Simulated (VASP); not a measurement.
Here is a VASP 6.6.1 calculation.

The input INCAR:

```
ALGO = Normal ; EDIFF = 1E-7
ENCUT = 520 ; ISIF = 2
ISMEAR = -1 ; ISPIN = 2
LASPH = T ; LCHARG = T
LELF = T ; LMAXMIX = 4
LORBIT = 11 ; LREAL = F
LVHAR = T ; LWAVE = F
MAGMOM = 1.7 1.7 ; NBANDS = 20
NELM = 150 ; PREC = Accurate
SIGMA = 0.1
```

The input KPOINTS:

```
k-points
0
Gamma
  19 19 11
```

Contents of POSCAR:

```
Co
1.0
    1.2140627392     -2.1028183479      0.0000000000
    1.2140627392      2.1028183479      0.0000000000
    0.0000000000      0.0000000000      3.9180450861
Co
2
Direct
    0.6666666670      0.3333333330      0.2500000000
    0.3333333330      0.6666666670      0.7500000000
```

Potentials or basis: VASP PAW LDA potentials, release 64 (Co).

Command:

```bash
$ cat potpaw_LDA.64/Co/POTCAR > POTCAR
$ mpirun -np 1 vasp_std > vasp.out
```

**Question.** Predict the net moment.

**Answer.** 2.86 μB per cell.

**Question.** Estimate the site moments.

**Answer.** Co +1.42 μB.

Stress tensor (GPa, compression positive):
```
-1.45  0.00  0.00
 0.00 -1.45  0.00
 0.00  0.00 -1.75
```

Run time: the LDA single point behind this (2 atoms in its input) took 88 s on one MPI rank of Intel Xeon 8481C. The host was shared with other jobs, which can slow a run.
